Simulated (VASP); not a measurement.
Crystal: Si2Ge3.

```
CELL_PARAMETERS angstrom
2.95479 0.00000 0.00000
-1.47740 2.55893 0.00000
0.00000 0.00000 23.34190
ATOMIC_POSITIONS crystal
Si 0.33333 0.66667 0.50000
Si 0.66667 0.33333 0.00000
Si 0.66667 0.33333 0.40000
Si 0.66667 0.33333 0.60000
Ge 0.33333 0.66667 0.90000
Ge 0.33333 0.66667 0.10000
Ge 0.33333 0.66667 0.30000
Ge 0.33333 0.66667 0.70000
Ge 0.66667 0.33333 0.20000
Ge 0.66667 0.33333 0.80000
```

- Program: VASP 6.6.1
- Task: relaxation of cell and atoms
- Functional: PBE
- Potentials or basis: VASP PAW PBE potentials, release 64 (Si, Ge_d)
- Cutoff: 600 eV
- k mesh: 6 × 6 × 1
- Occupations: gaussian, width 0.1 eV
- Spin: no spin polarisation

At the start: pressure -1.7 GPa; volume 17.65 Å³/atom.

**Question.** How do energy, volume and symmetry change on relaxing?

**Answer.** Over 26 steps the energy falls by 74.3 meV/atom and the volume is 17.80 Å³/atom (+0.9 %); space group P-6m2 (No. 187, to 0.1 Å) before and after.

Step by step:
```tsv
step	energy change (eV)	largest force (eV/Å)	pressure (GPa)	volume (Å³)
1	0.0000	0.4526	-1.74	176.49
2	-0.2026	0.5159	0.88	171.54
3	-0.2033	0.5188	1.32	171.14
4	-0.2857	0.4623	0.66	173.25
5	-0.4295	0.2988	-1.50	179.66
6	-0.5205	0.3391	-0.30	177.11
7	-0.4876	0.7708	4.66	169.42
8	-0.6181	0.3281	1.18	173.84
9	-0.6188	0.4396	2.13	172.71
10	-0.6216	0.3823	1.64	173.27
11	-0.6301	0.5145	2.14	173.33
12	-0.6338	0.4692	1.88	173.31
13	-0.6590	0.4156	1.18	174.98
14	-0.6860	0.2867	-0.70	179.40
15	-0.6985	0.2590	-0.68	179.19
16	-0.7225	0.1963	-0.01	178.55
17	-0.7234	0.2064	0.26	178.30
18	-0.7236	0.2033	0.28	178.38
19	-0.7319	0.1714	-0.30	178.87
20	-0.7358	0.1241	-0.59	179.54
21	-0.7416	0.0646	-0.18	178.03
22	-0.7415	0.0748	0.09	177.63
23	-0.7416	0.0704	0.09	177.81
24	-0.7416	0.0674	0.03	177.92
25	-0.7427	0.0419	-0.64	178.01
26	-0.7429	0.0373	-0.15	178.02
```

Final structure:
```xyz
10
Lattice="3.1144 0.0000 0.0000 -1.5572 2.6971 0.0000 0.0000 0.0000 21.1933" Properties=species:S:1:pos:R:3 pbc="T T T"
Si    0.0000    1.7981   10.5966
Si    1.5572    0.8991    0.0000
Si    1.5572    0.8991    8.6768
Si    1.5572    0.8991   12.5165
Ge    0.0000    1.7981   19.1283
Ge    0.0000    1.7981    2.0650
Ge    0.0000    1.7981    6.6074
Ge    0.0000    1.7981   14.5859
Ge    1.5572    0.8991    4.3416
Ge    1.5572    0.8991   16.8517
```

Caveat: the k points lie up to 0.39 Å⁻¹ apart in the final cell, too coarse for converged energies and pressures of a metal.

The PBE cell relaxation behind this (10 atoms in its input) needed 22 min (wall time) on one MPI rank of Intel Xeon 6975P-C (Granite Rapids). Command: `mpirun -np 1 vasp_std > vasp.out`. The host was shared with other jobs, which can slow a run.
